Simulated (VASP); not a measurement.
# MgRh (R3m) in VASP: further runs, part 3 of 3

VASP 6.6.1. Earlier steps stand in the parts before.

### Step 5. Electric field gradients, LDA (shortest bond scaled by 0.76)

INCAR reads:

```
SYSTEM = MgRh
PREC = Accurate
ENCUT = 520
EDIFF = 1E-8
ISMEAR = -1
SIGMA = 0.05
LREAL = .False.
LASPH = .True.
NELM = 80
ALGO = Normal
ISIF = 2
LWAVE = .False.
LCHARG = .False.
GGA = CA
LEFG = .True.
NBANDS = 16
```

KPOINTS reads:

```
Automatic mesh
0
Gamma
  10 10 10
  0 0 0
```

POSCAR reads:

```
MgRh
1.0
    3.0992000000      0.0000000000      0.0000000000
    0.0000000000      3.0992000000      0.0000000000
    0.0000000000      0.0000000000      3.0992000000
Mg Rh
1 1
Direct
   -0.0600000000     -0.0600000000     -0.0600000000
    0.5600000000      0.5600000000      0.5600000000
```

Potentials or basis: VASP PAW LDA potentials, release 64 (Mg, Rh_pv).

On the command line:

```
$ cat potpaw_LDA.64/Mg/POTCAR potpaw_LDA.64/Rh_pv/POTCAR > POTCAR
$ mpirun -np 1 vasp_std > vasp.out
```

OUTCAR:

```text
SYSTEM = MgRh
   PREC = Accurate
   ENCUT = 520
   EDIFF = 1E-8
   ISMEAR = -1
   LREAL = .False.
   LASPH = .True.
   NELM = 80
   ISIF = 2
   GGA = CA

 ion  position               nearest neighbor table
   1  0.940  0.940  0.940-   2 2.04   2 2.54   2 2.54   2 2.54   2 2.96   2 2.96   2 2.96   2 3.33

   2  0.560  0.560  0.560-   1 2.04   1 2.54   1 2.54   1 2.54   1 2.96   1 2.96   1 2.96   1 3.33

  LATTYP: Found a simple cubic cell.
 ALAT       =     3.0992000000

  Lattice vectors:

 A1 = (   3.0992000000,   0.0000000000,   0.0000000000)
[... 669 lines left out ...]
  free  energy   TOTEN  =        -9.8800170547 eV

  energy  without entropy=       -9.8696816027  energy(sigma->0) =       -9.87484933

 Electric field gradients (V/A^2)
---------------------------------------------------------------------
 ion       V_xx      V_yy      V_zz      V_xy      V_xz      V_yz
---------------------------------------------------------------------
   1       0.000     0.000    -0.000    -3.362    -3.362    -3.362
   2      -0.000    -0.000     0.000    14.892    14.892    14.892
---------------------------------------------------------------------

 Electric field gradients after diagonalization (V/A^2)
 (convention: |V_zz| > |V_xx| > |V_yy|)
----------------------------------------------------------------------
 ion       V_xx      V_yy      V_zz     asymmetry (V_yy - V_xx)/ V_zz
----------------------------------------------------------------------
   1       3.362     3.362    -6.724       0.000
   2     -14.892   -14.892    29.783       0.000
----------------------------------------------------------------------

           NMR quadrupolar parameters

 Cq : quadrupolar parameter    Cq=e*Q*V_zz/h
 eta: asymmetry parameters     (V_yy - V_xx)/ V_zz
 Q  : nuclear electric quadrupole moment in mb (millibarn)
----------------------------------------------------------------------
 ion       Cq(MHz)       eta       Q (mb)
----------------------------------------------------------------------
   1      -0.016       0.000       1.000
   2       0.072       0.000       1.000
----------------------------------------------------------------------
```

OSZICAR:

```text
N       E                     dE             d eps       ncg     rms          rms(c)
DAV:   1     0.129479488479E+03    0.12948E+03   -0.98738E+03  3800   0.102E+03
DAV:   2    -0.808934170802E+01   -0.13757E+03   -0.13020E+03  4240   0.302E+02
DAV:   3    -0.100962724019E+02   -0.20069E+01   -0.20039E+01  4424   0.402E+01
DAV:   4    -0.101082744480E+02   -0.12002E-01   -0.12002E-01  4424   0.315E+00
DAV:   5    -0.101084537745E+02   -0.17933E-03   -0.17933E-03  4576   0.394E-01    0.489E+00
DAV:   6    -0.994040666998E+01    0.16805E+00   -0.36407E-01  4096   0.670E+00    0.167E+00
DAV:   7    -0.989830275454E+01    0.42104E-01   -0.60130E-02  4376   0.267E+00    0.142E+00
DAV:   8    -0.988093093630E+01    0.17372E-01   -0.20017E-02  4416   0.132E+00    0.195E-01
DAV:   9    -0.988002243796E+01    0.90850E-03   -0.15063E-03  4272   0.421E-01    0.380E-02
DAV:  10    -0.988002017692E+01    0.22610E-05   -0.77950E-05  4856   0.893E-02    0.168E-02
DAV:  11    -0.988001718512E+01    0.29918E-05   -0.43121E-06  4368   0.335E-02    0.272E-03
DAV:  12    -0.988001706460E+01    0.12051E-06   -0.65518E-07  4464   0.120E-02    0.883E-04
DAV:  13    -0.988001705472E+01    0.98894E-08   -0.26666E-08  4352   0.205E-03
   1 F= -.98800171E+01 E0= -.98748493E+01  d E =-.103355E-01
```

stdout:

```text
POSCAR found type information on POSCAR MgRh
 POSCAR found :  2 types and       2 ions
 scaLAPACK will be used
 LDA part: xc-table for (Slater(with rela. corr.)+CA(PZ))
 , standard interpolation
 POSCAR, INCAR and KPOINTS ok, starting setup
 FFT: planning ... GRIDC
 FFT: planning ... GRID_SOFT
 FFT: planning ... GRID
 WAVECAR not read
 entering main loop
ion   1

ion   2
```

Wall time 47 s (1 thread of Intel Xeon 8259CL, shared host); peak memory 0.17 GiB.

Results:

* Free energy: -9.8800 eV
* Pressure: 14.4 GPa
* Largest force: 6.782 eV/Å

Forces on the atoms (eV/Å):
```
Mg   3.916  3.916  3.916
Rh  -3.916 -3.916 -3.916
```

Stress tensor (GPa, compression positive):
```
14.43 17.48 17.48
17.48 14.43 17.48
17.48 17.48 14.43
```

Electric field gradients, principal values (V/Å²):
```
atom    least   middle  greatest (by size)
1 Mg    3.362    3.362              -6.724
2 Rh  -14.892  -14.892              29.783
```

Caveat: the cell differs from its parent crystal (shortest bond scaled by 0.76); without QUAD_EFG the Cq values of the log hold for a quadrupole moment of 1 mb, not for the nuclei; forces of over 1 eV/Å act on the atoms, so gaps and moduli don't describe the material at rest.

### Step 6. Electric field gradients, LDA (shortest bond scaled by 0.76)

INCAR reads:

```
SYSTEM = MgRh
PREC = Accurate ; ENCUT = 520
EDIFF = 1E-8 ; ISMEAR = -1
SIGMA = 0.05 ; LREAL = .FALSE.
LASPH = .TRUE. ; NELM = 80
ALGO = Normal ; ISIF = 2
LWAVE = .FALSE. ; LCHARG = .FALSE.
LEFG = .TRUE. ; NBANDS = 16
```

KPOINTS reads:

```
regular mesh
0
G
  10 10 10
  0 0 0
```

POSCAR is that of step 5.

Potentials or basis: VASP PAW LDA potentials, release 64 (Mg, Rh_pv).

On the command line:

```
$ cat potpaw_LDA.64/Mg/POTCAR potpaw_LDA.64/Rh_pv/POTCAR > POTCAR
$ mpirun -np 1 vasp_std > vasp.out
```

OUTCAR:

```text
SYSTEM = MgRh
   PREC = Accurate
   ENCUT = 520
   EDIFF = 1E-8
   ISMEAR = -1
   LREAL = .FALSE.
   LASPH = .TRUE.
   NELM = 80
   ISIF = 2

 ion  position               nearest neighbor table
   1  0.940  0.940  0.940-   2 2.04   2 2.54   2 2.54   2 2.54   2 2.96   2 2.96   2 2.96   2 3.33

   2  0.560  0.560  0.560-   1 2.04   1 2.54   1 2.54   1 2.54   1 2.96   1 2.96   1 2.96   1 3.33

  LATTYP: Found a simple cubic cell.
 ALAT       =     3.0992000000

  Lattice vectors:

 A1 = (   3.0992000000,   0.0000000000,   0.0000000000)
 A2 = (   0.0000000000,   3.0992000000,   0.0000000000)
 A3 = (   0.0000000000,   0.0000000000,   3.0992000000)

Analysis of symmetry for initial positions (statically):
=====================================================================
 Subroutine PRICEL returns:
 Original cell was already a primitive cell.

 Routine SETGRP: Setting up the symmetry group for a
 simple cubic supercell.

 Subroutine GETGRP returns: Found  6 space group operations
 (whereof  6 operations were pure point group operations)
 out of a pool of 48 trial point group operations.

The static configuration has the point symmetry C_3v.

Analysis of symmetry for dynamics (positions and initial velocities):
=====================================================================
 Subroutine PRICEL returns:
 Original cell was already a primitive cell.

 Routine SETGRP: Setting up the symmetry group for a
 simple cubic supercell.

 Subroutine GETGRP returns: Found  6 space group operations
 (whereof  6 operations were pure point group operations)
 out of a pool of 48 trial point group operations.

The dynamic configuration has the point symmetry C_3v.

 Subroutine INISYM returns: Found  6 space group operations
 (whereof  6 operations are pure point group operations),
 and found     1 'primitive' translations

----------------------------------------------------------------------------------------

                                     Primitive cell

  volume of cell :      29.7679

  direct lattice vectors                    reciprocal lattice vectors
     3.099200000  0.000000000  0.000000000     0.322663913  0.000000000  0.000000000
     0.000000000  3.099200000  0.000000000     0.000000000  0.322663913  0.000000000
     0.000000000  0.000000000  3.099200000     0.000000000  0.000000000  0.322663913

  length of vectors
     3.099200000  3.099200000  3.099200000     0.322663913  0.322663913  0.322663913

  position of ions in fractional coordinates (direct lattice)
     0.940000000  0.940000000  0.940000000
     0.560000000  0.560000000  0.560000000

  ion indices of the primitive-cell ions
   primitive index   ion index
                 1           1
                 2           2

----------------------------------------------------------------------------------------

 KPOINTS: regular mesh

[... 67 lines left out ...]
   EDIFF  = 0.1E-07   stopping-criterion for ELM
   LREAL  =      F    real-space projection
   EDIFFG = 0.1E-06   stopping-criterion for IOM
   NSW    =      0    number of steps for IOM
   IBRION =     -1    ionic relax: 0-MD 1-quasi-New 2-CG
   NFREE  =      0    steps in history (QN), initial steepest desc. (CG)
   ISIF   =      2    stress and relaxation
   ISYM   =      2    0-nonsym 1-usesym 2-fastsym
   POTIM  = 0.5000    time-step for ionic-motion
   TEBEG  =    0.0;   TEEND  =   0.0 temperature during run
   PSTRESS=    0.0 pullay stress
   NELECT =      17.0000    total number of electrons
   NUPDOWN=      -1.0000    fix difference up-down
   EMIN   =  10.00;   EMAX   =-10.00  energy-range for DOS
   EFERMI =   0.00;   METHOD = LEGACY
   ISMEAR =    -1;   SIGMA  =   0.05  broadening in eV -4-tet -1-fermi 0-gaus
   EFERMI_NEDOS =   21; number of points for ismear=-14 and -15
   IALGO  =     38    algorithm
   IMIX   =      4    mixing-type and parameters
     AMIX     =   0.40;   BMIX     =  1.00
     AMIX_MAG =   1.60;   BMIX_MAG =  1.00
  volume/ion in A,a.u.               =      14.88       100.44
  Fermi-wavevector in a.u.,A,eV,Ry     =   1.358235  2.566692 25.100054  1.844802
  Thomas-Fermi vector in A             =   2.485085
   LORBIT       =      0    0 simple, 1 ext, 2 COOP (PROOUT), +10 PAW based schemes
   GGA     = CA    functional components
   LHFCALC =     F    Hartree Fock is set to
   AEXX    =    0.0000 exact exchange contribution
   IVDW    =     0    specifies the selected vdW correction
   LEPSILON=     F    determine dielectric tensor
   LRPA    =     F    only Hartree local field effects (RPA)
 non-spin polarized calculation
  energy-cutoff  :      520.00
  volume of cell :       29.77
 maximum number of plane-waves:       840
   NGX = 11   NGY = 11   NGZ = 11

 number of electron      17.0000007 magnetization

 Free energy of the ion-electron system (eV)
  ---------------------------------------------------
  ext. energy  EPLUGINS =         0.00000000
  ---------------------------------------------------
  free energy    TOTEN  =        -9.88001705 eV

  energy without entropy =       -9.86968160  energy(sigma->0) =       -9.87484933

 E-fermi :   6.4127     XC(G=0): -11.8818

 val. band max:        6.4104253291   @ k =  -0.4000   0.4000   0.4000
 cond. band min:       6.4148911630   @ k =   0.5000   0.4000   0.4000
 fundamental gap:      0.0044658339
 Fermi energy:         6.4126573303

 k-point     1 :       0.0000    0.0000    0.0000
  band No.  band energies     occupation
      1     -38.5790      2.00000
      2     -38.4239      2.00000
      3     -38.4239      2.00000
      4      -0.3623      2.00000
      5       3.3428      2.00000
      6       3.3428      2.00000
[... 433 lines left out ...]
      3     -38.4308      2.00000
      4       2.2886      2.00000
      5       3.5675      2.00000
      6       4.7534      2.00000
[... 8 lines left out ...]
     15      22.6200      0.00000
     16      23.7117      0.00000

 [... further k-points ...]
[... 5 lines left out ...]
  --------------------------------------------------------------------------------------
  -------------------------------------------------------------------------------------
  Total        2.6802724      2.6802724      2.6802724      3.2468325      3.2468325      3.2468325
  in kB      144.2582662    144.2582662    144.2582662    174.7517985    174.7517985    174.7517985
  external PRESSURE =     144.2582662 kB  Pullay stress =       0.0000000 kB

 VOLUME and BASIS-vectors are now :
 -----------------------------------------------------------------------------
  energy-cutoff  :      520.00
  volume of cell :       29.77
      direct lattice vectors                 reciprocal lattice vectors
     3.099200000  0.000000000  0.000000000     0.322663913  0.000000000  0.000000000
     0.000000000  3.099200000  0.000000000     0.000000000  0.322663913  0.000000000
     0.000000000  0.000000000  3.099200000     0.000000000  0.000000000  0.322663913

 POSITION                                       TOTAL-FORCE (eV/Angst)
 -----------------------------------------------------------------------------------
      2.91325      2.91325      2.91325         3.915827      3.915827      3.915827
      1.73555      1.73555      1.73555        -3.915827     -3.915827     -3.915827
 -----------------------------------------------------------------------------------
    total drift:                                0.000222      0.000222      0.000221

  FREE ENERGIE OF THE ION-ELECTRON SYSTEM (eV)
  ---------------------------------------------------
  free  energy   TOTEN  =        -9.8800170547 eV

  energy  without entropy=       -9.8696816027  energy(sigma->0) =       -9.87484933

 Electric field gradients (V/A^2)
---------------------------------------------------------------------
 ion       V_xx      V_yy      V_zz      V_xy      V_xz      V_yz
---------------------------------------------------------------------
   1       0.000     0.000    -0.000    -3.362    -3.362    -3.362
   2      -0.000    -0.000     0.000    14.892    14.892    14.892
---------------------------------------------------------------------

 Electric field gradients after diagonalization (V/A^2)
 (convention: |V_zz| > |V_xx| > |V_yy|)
----------------------------------------------------------------------
 ion       V_xx      V_yy      V_zz     asymmetry (V_yy - V_xx)/ V_zz
----------------------------------------------------------------------
   1       3.362     3.362    -6.724       0.000
   2     -14.892   -14.892    29.783       0.000
----------------------------------------------------------------------

           NMR quadrupolar parameters

 Cq : quadrupolar parameter    Cq=e*Q*V_zz/h
 eta: asymmetry parameters     (V_yy - V_xx)/ V_zz
 Q  : nuclear electric quadrupole moment in mb (millibarn)
----------------------------------------------------------------------
 ion       Cq(MHz)       eta       Q (mb)
----------------------------------------------------------------------
   1      -0.016       0.000       1.000
   2       0.072       0.000       1.000
----------------------------------------------------------------------
```

OSZICAR:

```text
N       E                     dE             d eps       ncg     rms          rms(c)
DAV:   1     0.129479488479E+03    0.12948E+03   -0.98738E+03  3800   0.102E+03
DAV:   2    -0.808934170802E+01   -0.13757E+03   -0.13020E+03  4240   0.302E+02
DAV:   3    -0.100962724019E+02   -0.20069E+01   -0.20039E+01  4424   0.402E+01
DAV:   4    -0.101082744480E+02   -0.12002E-01   -0.12002E-01  4424   0.315E+00
DAV:   5    -0.101084537745E+02   -0.17933E-03   -0.17933E-03  4576   0.394E-01    0.489E+00
DAV:   6    -0.994040666998E+01    0.16805E+00   -0.36407E-01  4096   0.670E+00    0.167E+00
DAV:   7    -0.989830275454E+01    0.42104E-01   -0.60130E-02  4376   0.267E+00    0.142E+00
DAV:   8    -0.988093093630E+01    0.17372E-01   -0.20017E-02  4416   0.132E+00    0.195E-01
DAV:   9    -0.988002243796E+01    0.90850E-03   -0.15063E-03  4272   0.421E-01    0.380E-02
DAV:  10    -0.988002017692E+01    0.22610E-05   -0.77950E-05  4856   0.893E-02    0.168E-02
DAV:  11    -0.988001718512E+01    0.29918E-05   -0.43121E-06  4368   0.335E-02    0.272E-03
DAV:  12    -0.988001706460E+01    0.12051E-06   -0.65518E-07  4464   0.120E-02    0.883E-04
DAV:  13    -0.988001705472E+01    0.98894E-08   -0.26666E-08  4352   0.205E-03
   1 F= -.98800171E+01 E0= -.98748493E+01  d E =-.103355E-01
```

stdout:

```text
POSCAR found type information on POSCAR MgRh
 POSCAR found :  2 types and       2 ions
 scaLAPACK will be used
 LDA part: xc-table for (Slater(with rela. corr.)+CA(PZ))
 , standard interpolation
 POSCAR, INCAR and KPOINTS ok, starting setup
 FFT: planning ... GRIDC
 FFT: planning ... GRID_SOFT
 FFT: planning ... GRID
 WAVECAR not read
 entering main loop
ion   1

ion   2
```

Run time: 55 s. Hardware: 1 thread of Intel Xeon 8259CL, shared host; peak memory 0.17 GiB.

What came out:

```yaml
Free_energy: -9.8800 eV
Pressure: 14.4 GPa
Largest_force: 6.782 eV/Å
```

Forces on the atoms (eV/Å):
```
Mg   3.916  3.916  3.916
Rh  -3.916 -3.916 -3.916
```

Levels at points of the mesh, in eV from the Fermi level:
```
           k point  band 5  band 6  band 7  band 8  band 9  band 10  band 11  band 12  band 13  band 14
(0.00, 0.00, 0.00)   -3.07   -3.07   -0.48   -0.15   -0.15     7.97     7.97     9.55    12.52    12.52
(0.50, 0.00, 0.00)   -2.69   -2.36   -1.29   -1.28   -0.15     1.69    10.05    12.35    12.63    12.98
(0.50, 0.50, 0.00)   -2.67   -1.19   -1.07    0.57    0.93     1.26     4.64     6.89    14.26    14.80
(0.50, 0.50, 0.50)   -3.04   -2.87    0.64    0.64    4.59     4.59     4.74     6.55     9.35     9.35
```

Electric field gradients, principal values (V/Å²):
| atom | least | middle | greatest (by size) |
| --- | --- | --- | --- |
| 1 Mg | 3.362 | 3.362 | -6.724 |
| 2 Rh | -14.892 | -14.892 | 29.783 |

Caveat: the cell differs from its parent crystal (shortest bond scaled by 0.76); without QUAD_EFG the Cq values of the log hold for a quadrupole moment of 1 mb, not for the nuclei; forces of over 1 eV/Å act on the atoms, so gaps and moduli don't describe the material at rest.
